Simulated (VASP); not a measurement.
Input of a VASP 6.6.1 run:

Contents of POSCAR:

```
CdF2
1.0
    0.0000000000      2.6825809990      2.6825809990
    2.6825809990      0.0000000000      2.6825809990
    2.6825809990      2.6825809990      0.0000000000
Cd F
1 2
Direct
    0.0000000000      0.0000000000      0.0000000000
    0.2500000000      0.2500000000      0.2500000000
    0.7500000000      0.7500000000      0.7500000000
```

INCAR.step1

```
PREC = Accurate ; ENCUT = 520
EDIFF = 1E-5 ; ISMEAR = 0
SIGMA = 0.01 ; LREAL = F
LASPH = T ; NELM = 100
ALGO = Normal ; ISIF = 2
LWAVE = T ; GGA = PE
NBANDS = 20
```

The input INCAR.step2:

```
PREC = Accurate ; ENCUT = 520
EDIFF = 1E-6 ; ISMEAR = 0
SIGMA = 0.01 ; LREAL = F
LASPH = T ; NELM = 100
ALGO = Normal ; ISIF = 2
LWAVE = F ; LCHARG = T
GGA = PE ; LHFCALC = T
AEXX = 0.3 ; PRECFOCK = Normal
LELF = T ; LVHAR = T
ISTART = 1 ; NBANDS = 20
```

Contents of KPOINTS:

```
regular mesh
0
Gamma
  4 4 4
```

Potentials or basis: VASP PAW PBE potentials, release 64 (Cd, F).

Run with:

```bash
$ cat potpaw_PBE.64/Cd/POTCAR potpaw_PBE.64/F/POTCAR > POTCAR
$ cp INCAR.step1 INCAR
$ mpirun -np 1 vasp_std > vasp.out
$ cp INCAR.step2 INCAR
$ mpirun -np 1 vasp_std > vasp.out
```

Problem. Predict the band gap on the k mesh.

Solution. 6.58 eV (least direct gap 7.16 eV).

Problem. Estimate the pressure.

Solution. 3.2 GPa.

Caveat: the k points lie up to 0.51 Å⁻¹ apart; the PAW data sets were made with another functional, which shifts forces and pressure a little. A k mesh can miss the band edges.

Time and hardware: a run of the VASP calculation behind this (3 atoms in its input) needed 11 min (wall time) on one MPI rank of Intel Xeon Platinum 8259CL (Skylake/Cascade Lake). The host was shared, so the time is rough.
